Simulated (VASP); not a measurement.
# ZnO (P6_3mc) in VASP: further runs, part 2 of 2

VASP 6.6.1. The steps go on from the part before.

### 5 Single point, PBE (z stretched by -2 %, then relaxed in part)

File INCAR:

```
SYSTEM = ZnO
PREC = Accurate
ENCUT = 600
EDIFF = 1E-6
ISMEAR = -1
SIGMA = 0.02
LREAL = .False.
LASPH = .True.
NELM = 120
ALGO = Normal
ISIF = 2
LWAVE = .False.
LCHARG = .True.
GGA = PE
LELF = .True.
LVHAR = .True.
NBANDS = 26
GGA_COMPAT = .False.
```

File KPOINTS:

```
Automatic mesh
0
Gamma
  11 11 6
  0 0 0
```

File POSCAR:

```
ZnO
1.0
    3.2494000000      0.0000000000      0.0000000000
   -1.6247000000      2.8140629471      0.0000000000
    0.0000000000      0.0000000000      5.0997240000
Zn O
2 2
Direct
    0.3333333333      0.6666666667     -0.0022427652
    0.6666666667      0.3333333333      0.4977572348
    0.3333333333      0.6666666667      0.3843427652
    0.6666666667      0.3333333333      0.8843427652
```

Potentials or basis: VASP PAW PBE potentials, release 64 (Zn, O).

The run is started by

```
cat potpaw_PBE.64/Zn/POTCAR potpaw_PBE.64/O/POTCAR > POTCAR
mpirun -np 1 vasp_std > vasp.out
```

OUTCAR:

```text
SYSTEM = ZnO
   PREC = Accurate
   ENCUT = 600
   EDIFF = 1E-6
   ISMEAR = -1
   LREAL = .False.
   LASPH = .True.
   NELM = 120
   ISIF = 2
   GGA = PE

 ion  position               nearest neighbor table
   1  0.333  0.667  0.998-   4 1.96   4 1.96   4 1.96   3 1.97
   2  0.667  0.333  0.498-   3 1.96   3 1.96   3 1.96   4 1.97
   3  0.333  0.667  0.384-   2 1.96   2 1.96   2 1.96   1 1.97
   4  0.667  0.333  0.884-   1 1.96   1 1.96   1 1.96   2 1.97

  LATTYP: Found a hexagonal cell.
 ALAT       =     3.2494000000
 C/A-ratio  =     1.5694355881

  Lattice vectors:

 A1 = (   3.2494000000,   0.0000000000,   0.0000000000)
 A2 = (  -1.6247000000,   2.8140629471,   0.0000000000)
 A3 = (   0.0000000000,   0.0000000000,   5.0997240000)

Analysis of symmetry for initial positions (statically):
=====================================================================
 Subroutine PRICEL returns:
 Original cell was already a primitive cell.

 Routine SETGRP: Setting up the symmetry group for a
 hexagonal supercell.

 Subroutine GETGRP returns: Found 12 space group operations
 (whereof  6 operations were pure point group operations)
 out of a pool of 24 trial point group operations.

The static configuration has the point symmetry C_3v.
 The point group associated with its full space group is C_6v.

Analysis of symmetry for dynamics (positions and initial velocities):
=====================================================================
 Subroutine PRICEL returns:
 Original cell was already a primitive cell.

 Routine SETGRP: Setting up the symmetry group for a
 hexagonal supercell.

 Subroutine GETGRP returns: Found 12 space group operations
 (whereof  6 operations were pure point group operations)
 out of a pool of 24 trial point group operations.

The dynamic configuration has the point symmetry C_3v.
 The point group associated with its full space group is C_6v.

 Subroutine INISYM returns: Found 12 space group operations
 (whereof  6 operations are pure point group operations),
 and found     1 'primitive' translations

----------------------------------------------------------------------------------------

                                     Primitive cell

  volume of cell :      46.6320

  direct lattice vectors                    reciprocal lattice vectors
     3.249400000  0.000000000  0.000000000     0.307749123  0.177679039  0.000000000
    -1.624700000  2.814062947  0.000000000     0.000000000  0.355358078  0.000000000
     0.000000000  0.000000000  5.099724000     0.000000000  0.000000000  0.196089043

  length of vectors
     3.249400000  3.249400000  5.099724000     0.355358078  0.355358078  0.196089043

  position of ions in fractional coordinates (direct lattice)
     0.333333333  0.666666667  0.997757235
     0.666666667  0.333333333  0.497757235
     0.333333333  0.666666667  0.384342765
     0.666666667  0.333333333  0.884342765

  ion indices of the primitive-cell ions
   primitive index   ion index
                 1           1
                 2           2
                 3           3
                 4           4

----------------------------------------------------------------------------------------

 KPOINTS: Automatic mesh

Automatic generation of k-mesh.
 Grid dimensions read from file:
 generate k-points for:   11   11    6

 Generating k-lattice:

  Cartesian coordinates                     Fractional coordinates (reciprocal lattice)
     0.027977193  0.016152640  0.000000000     0.090909091  0.000000000  0.000000000
     0.000000000  0.032305280  0.000000000     0.000000000  0.090909091  0.000000000
     0.000000000  0.000000000  0.032681507     0.000000000  0.000000000  0.166666667

  Length of vectors
     0.032305280  0.032305280  0.032681507

  Shift w.r.t. Gamma in fractional coordinates (k-lattice)
     0.000000000  0.000000000  0.000000000

 Subroutine IBZKPT returns following result:
 ===========================================

 Found     64 irreducible k-points:

 Following reciprocal coordinates:
            Coordinates               Weight
  0.000000  0.000000  0.000000      1.000000
  0.090909  0.000000  0.000000      6.000000
  0.181818  0.000000  0.000000      6.000000
  0.272727  0.000000  0.000000      6.000000
  0.363636  0.000000  0.000000      6.000000
  0.454545  0.000000  0.000000      6.000000
[... 16 lines left out ...]
  0.090909  0.090909  0.166667     12.000000
  0.181818  0.090909  0.166667     24.000000
 [... further k-points ...]
   k-points           NKPTS =     64   k-points in BZ     NKDIM =     64   number of bands    NBANDS=     26
   number of dos      NEDOS =    301   number of ions     NIONS =      4
   total plane-waves  NPLWV =  32928
   dimension x,y,z NGX =    28 NGY =   28 NGZ =   42
   dimension x,y,z NGXF=    56 NGYF=   56 NGZF=   84
   ions per type =               2   2
   NGX,Y,Z   is equivalent  to a cutoff of  14.33, 14.33, 13.69 a.u.
   NGXF,Y,Z  is equivalent  to a cutoff of  28.65, 28.65, 27.38 a.u.
 SYSTEM =  ZnO
   PREC   = accura    normal or accurate (medium, high low for compatibility)
   ISTART =      0    job   : 0-new  1-cont  2-samecut
   ICHARG =      2    charge: 1-file 2-atom 10-const
   ISPIN  =      1    spin polarized calculation?
   LNONCOLLINEAR =      F non collinear calculations
   LSORBIT =      F    spin-orbit coupling
   LASPH  =      T    aspherical Exc in radial PAW
   ENCUT  =  600.0 eV  44.10 Ry    6.64 a.u.   6.49  6.49 10.19*2*pi/ulx,y,z
   NELM   =    120;   NELMIN=  2; NELMDL= -5     # of ELM steps
   EDIFF  = 0.1E-05   stopping-criterion for ELM
   LREAL  =      F    real-space projection
   EDIFFG = 0.1E-04   stopping-criterion for IOM
   NSW    =      0    number of steps for IOM
   IBRION =     -1    ionic relax: 0-MD 1-quasi-New 2-CG
   NFREE  =      0    steps in history (QN), initial steepest desc. (CG)
   ISIF   =      2    stress and relaxation
   ISYM   =      2    0-nonsym 1-usesym 2-fastsym
   POTIM  = 0.5000    time-step for ionic-motion
   TEBEG  =    0.0;   TEEND  =   0.0 temperature during run
   PSTRESS=    0.0 pullay stress
   NELECT =      36.0000    total number of electrons
   NUPDOWN=      -1.0000    fix difference up-down
   EMIN   =  10.00;   EMAX   =-10.00  energy-range for DOS
   EFERMI =   0.00;   METHOD = LEGACY
   ISMEAR =    -1;   SIGMA  =   0.02  broadening in eV -4-tet -1-fermi 0-gaus
   EFERMI_NEDOS =   21; number of points for ismear=-14 and -15
   IALGO  =     38    algorithm
   IMIX   =      4    mixing-type and parameters
     AMIX     =   0.40;   BMIX     =  1.00
     AMIX_MAG =   1.60;   BMIX_MAG =  1.00
  volume/ion in A,a.u.               =      11.66        78.67
  Fermi-wavevector in a.u.,A,eV,Ry     =   1.501808  2.838006 30.686956  2.255428
  Thomas-Fermi vector in A             =   2.613131
   LORBIT       =      0    0 simple, 1 ext, 2 COOP (PROOUT), +10 PAW based schemes
   GGA     = PE    functional components
   LHFCALC =     F    Hartree Fock is set to
   AEXX    =    0.0000 exact exchange contribution
   IVDW    =     0    specifies the selected vdW correction
   LEPSILON=     F    determine dielectric tensor
   LRPA    =     F    only Hartree local field effects (RPA)
 non-spin polarized calculation
  energy-cutoff  :      600.00
  volume of cell :       46.63
 maximum number of plane-waves:      1588
 NGX is ok and might be reduce to    28

 number of electron      35.9999996 magnetization

 Free energy of the ion-electron system (eV)
  ---------------------------------------------------
  ext. energy  EPLUGINS =         0.00000000
  ---------------------------------------------------
  free energy    TOTEN  =       -17.77454108 eV

  energy without entropy =      -17.77454108  energy(sigma->0) =      -17.77454108

 E-fermi :   1.8618     XC(G=0): -11.0203

 val. band max:        1.3782578646   @ k =   0.0000   0.0000   0.0000
 cond. band min:       2.2211331372   @ k =   0.0000   0.0000   0.0000
 fundamental gap:      0.8428752725
 Fermi energy:         1.8618372254

 k-point     1 :       0.0000    0.0000    0.0000
  band No.  band energies     occupation
      1     -16.8650      2.00000
      2     -16.0737      2.00000
      3      -4.4218      2.00000
      4      -4.4218      2.00000
      5      -4.3053      2.00000
      6      -4.2689      2.00000
[... 685 lines left out ...]
     25      14.5123      0.00000
     26      16.0221      0.00000

 [... further k-points ...]

------------------------ aborting loop because EDIFF is reached ----------------------------------------

  FORCE on cell =-STRESS in cart. coord.  units (eV):
  Direction    XX          YY          ZZ          XY          YZ          ZX
  --------------------------------------------------------------------------------------
  -------------------------------------------------------------------------------------
  Total        2.3635605      2.3635605      3.1421643      0.0000000      0.0000000      0.0000000
  in kB       81.2070327     81.2070327    107.9582438      0.0000000      0.0000000      0.0000000
  external PRESSURE =      90.1241031 kB  Pullay stress =       0.0000000 kB

 VOLUME and BASIS-vectors are now :
 -----------------------------------------------------------------------------
  energy-cutoff  :      600.00
  volume of cell :       46.63
      direct lattice vectors                 reciprocal lattice vectors
     3.249400000  0.000000000  0.000000000     0.307749123  0.177679039  0.000000000
    -1.624700000  2.814062947  0.000000000     0.000000000  0.355358078  0.000000000
     0.000000000  0.000000000  5.099724000     0.000000000  0.000000000  0.196089043

 POSITION                                       TOTAL-FORCE (eV/Angst)
 -----------------------------------------------------------------------------------
     -0.00000      1.87604      5.08829         0.000000      0.000000     -0.021058
      1.62470      0.93802      2.53842        -0.000000     -0.000000     -0.021058
     -0.00000      1.87604      1.96004        -0.000000      0.000000      0.021058
      1.62470      0.93802      4.50990         0.000000     -0.000000      0.021058
 -----------------------------------------------------------------------------------
    total drift:                               -0.000000     -0.000000     -0.001611

  FREE ENERGIE OF THE ION-ELECTRON SYSTEM (eV)
  ---------------------------------------------------
  free  energy   TOTEN  =       -17.7745410836 eV

  energy  without entropy=      -17.7745410835  energy(sigma->0) =      -17.77454108
```

OSZICAR:

```text
N       E                     dE             d eps       ncg     rms          rms(c)
DAV:   1     0.312628794856E+03    0.31263E+03   -0.19713E+04  3360   0.222E+03
DAV:   2     0.132437657253E+02   -0.29939E+03   -0.27974E+03  3484   0.440E+02
DAV:   3    -0.203118532282E+02   -0.33556E+02   -0.33090E+02  3682   0.147E+02
DAV:   4    -0.210124115179E+02   -0.70056E+00   -0.69900E+00  3682   0.212E+01
DAV:   5    -0.210159530947E+02   -0.35416E-02   -0.35414E-02  3628   0.157E+00    0.151E+01
DAV:   6    -0.175973488284E+02    0.34186E+01   -0.64967E+00  5126   0.612E+01    0.934E+00
DAV:   7    -0.178118487499E+02   -0.21450E+00   -0.29675E+00  3376   0.170E+01    0.557E+00
DAV:   8    -0.178233357314E+02   -0.11487E-01   -0.48980E-01  4936   0.780E+00    0.163E+00
DAV:   9    -0.177716258533E+02    0.51710E-01   -0.10720E-01  4904   0.664E+00    0.287E-01
DAV:  10    -0.177744513595E+02   -0.28255E-02   -0.37417E-02  3378   0.133E+00    0.137E-01
DAV:  11    -0.177744977671E+02   -0.46408E-04   -0.51616E-04  3560   0.201E-01    0.353E-02
DAV:  12    -0.177745394928E+02   -0.41726E-04   -0.71708E-05  3870   0.193E-01    0.210E-02
DAV:  13    -0.177745463799E+02   -0.68872E-05   -0.19948E-05  3692   0.855E-02    0.189E-02
DAV:  14    -0.177745412142E+02    0.51657E-05   -0.10491E-05  4364   0.397E-02    0.245E-03
DAV:  15    -0.177745410836E+02    0.13068E-06   -0.29944E-06  3154   0.144E-02
   1 F= -.17774541E+02 E0= -.17774541E+02  d E =-.165990E-10
```

It took 2.3 min on 1 thread of AMD EPYC 7R43 (Zen 3), shared host; peak memory 0.19 GiB.

What came out:

```
Free energy            : -17.7745 eV
Pressure               : 9.0 GPa
Largest force          : 0.021 eV/Å
Band gap on the k mesh : 0.84 eV
```

Forces on the atoms (eV/Å):
```
Zn   0.000  0.000 -0.021
Zn   0.000  0.000 -0.021
O    0.000  0.000  0.021
O    0.000  0.000  0.021
```

Caveat: the cell differs from its parent crystal (z stretched by -2 %, then relaxed in part); the cell stands under pressure.

### 6 Overview

```csv
cell,gap on the mesh (eV),pressure (GPa),largest force (eV/Å)
"a = 3.183, b = 3.183, c = 5.098 Å, angles 90.0, 90.0, 120.0°, 4 atoms, atomic positions A",0.88,16.8,0.01
"a = 3.205, b = 3.205, c = 5.133 Å, angles 90.0, 90.0, 120.0°, 4 atoms, atomic positions A",0.85,12.8,0.01
"a = 3.249, b = 3.249, c = 5.048 Å, angles 90.0, 90.0, 120.0°, 4 atoms, atomic positions B",0.87,10.7,0.02
"a = 3.249, b = 3.249, c = 5.100 Å, angles 90.0, 90.0, 120.0°, 4 atoms, atomic positions C",0.84,9.0,0.02
```

Alike in all rows: task single point; level PBE; potentials or basis VASP PAW PBE potentials, release 64 (Zn, O); no spin polarisation; k mesh 11 × 11 × 6; cutoff (eV) 600; smearing fermi-dirac 0.02 eV.

Caveats: the cell stands under pressure.

Total energies depend on the potentials used, so only differences within one code and one set of settings carry meaning.
